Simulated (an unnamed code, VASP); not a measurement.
# One calculation of GaP, two programs

```xyz
2
Lattice="-0.0144 2.7064 2.7308 2.7064 -0.0144 2.7308 2.6920 2.6920 0.0000" Properties=species:S:1:pos:R:3 pbc="T T T"
Ga    0.0000    0.0000   -0.0042
P     1.3460    1.3460    1.3696
```

Change from the starting cell: strained cell.

Alike in both runs: task relaxation of the atoms; functional PBEsol; k mesh 8 × 8 × 8; occupations gaussian, width 0.02 eV; no spin polarisation.

```csv
,VASP,unnamed code
version,VASP 6.6.1,unnamed code
potentials or method,"VASP PAW PBE potentials, release 64 (Ga_d, P), cutoff 450 eV","scalar-relativistic, plane waves, PAW"
valence electrons in the cell,18,18
```

```csv
,VASP,unnamed code,unnamed code less VASP
"gap on the k mesh at the Fermi level, each at its own relaxed structure (eV)",1.41,1.41,-0.003
```

VASP's potentials were made for PBE, not for PBEsol. The unnamed code's warnings: stress scf threshold loose.

How long it took:

|  | VASP | unnamed code |
| --- | --- | --- |
| wall time | not given | 3.6 s |
| run on | 1 core | 4 threads |
| processor | AMD EPYC 7R13 | Intel Xeon Platinum 8259CL (Skylake/Cascade Lake) |
| launch command | `mpirun -np 1 vasp_std > vasp.out` | `dft run input.yaml --threads 4 --pin off --max-ram 8192MiB --backend cpu --events-out ev --progress --plain --runs-dir out` |

Each run was timed once on a host shared with other jobs, which can slow it. The unnamed code's time covers its whole relaxation, of 2 steps. The unnamed code was a development build.
